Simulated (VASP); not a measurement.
Write the native input for VASP 6.6.1 that does the following.

```yaml
Task: single point
Functional: PBE
Dispersion: D3(BJ)
Potentials_or_basis: VASP PAW PBE potentials, release 64 (C)
Cutoff: 520 eV
k_mesh: 7 × 11 × 3
Occupations: gaussian, width 0.05 eV
Spin: no spin polarisation
Dipole_correction: no
Further_INCAR_settings: ALGO = Normal; EDIFF = 1e-07; NBANDS = 31
```

The structure of C lies in POSCAR:

```
C
1.0
    0.0000000000      1.4231666446     -3.3613878322
   -2.4649969361      0.0000000000      0.0000000000
    3.0812461702     12.1596879321      1.6201107020
C
10
Direct
    0.0472902353      0.5001393951      0.7201115161
    0.7269009636      0.6692142319      0.0553713855
    0.8069982815      0.3769455227      0.2215564182
   -0.1129044005      1.0846768135      0.3877414508
   -0.0328070826      0.7924081043      0.5539264834
    0.7531963543      0.2385170589      0.1108136471
   -0.1667063278      0.9462483496      0.2769986797
   -0.0866090098      0.6539796404      0.4431837123
   -0.0065116919      1.3617109312      0.6093687450
    0.0735856260      1.0694422220      0.7755537776
```

This cell differs from its parent crystal: the part above a cut slid along it.

These files were run (other wordings do the same):

INCAR

```
ALGO = Normal
EDIFF = 1E-7
ENCUT = 520
GGA = PE
ISIF = 2
ISMEAR = 0
IVDW = 12
LASPH = True
LCHARG = False
LREAL = False
LWAVE = False
NBANDS = 31
NELM = 60
PREC = Accurate
SIGMA = 0.05
```

KPOINTS

```
k-points
0
Gamma
  7 11 3
```

Potentials or basis: VASP PAW PBE potentials, release 64 (C).

Command:

```bash
$ cat potpaw_PBE.64/C/POTCAR > POTCAR
$ mpirun -np 1 vasp_std > vasp.out
```

It gave:

- Pressure: -1.5 GPa
- Largest force: 2.396 eV/Å
- Dispersion energy per atom: -0.139 eV

Caveat: the cell differs from its parent crystal (the part above a cut slid along it); forces of over 1 eV/Å act on the atoms, so gaps and moduli don't describe the material at rest.

Wall time 5.2 min on 1 thread of Intel(R) Xeon(R) Platinum 8259CL CPU @ 2.50GHz (Skylake/Cascade Lake) (shared host), peak memory 0.38 GiB.
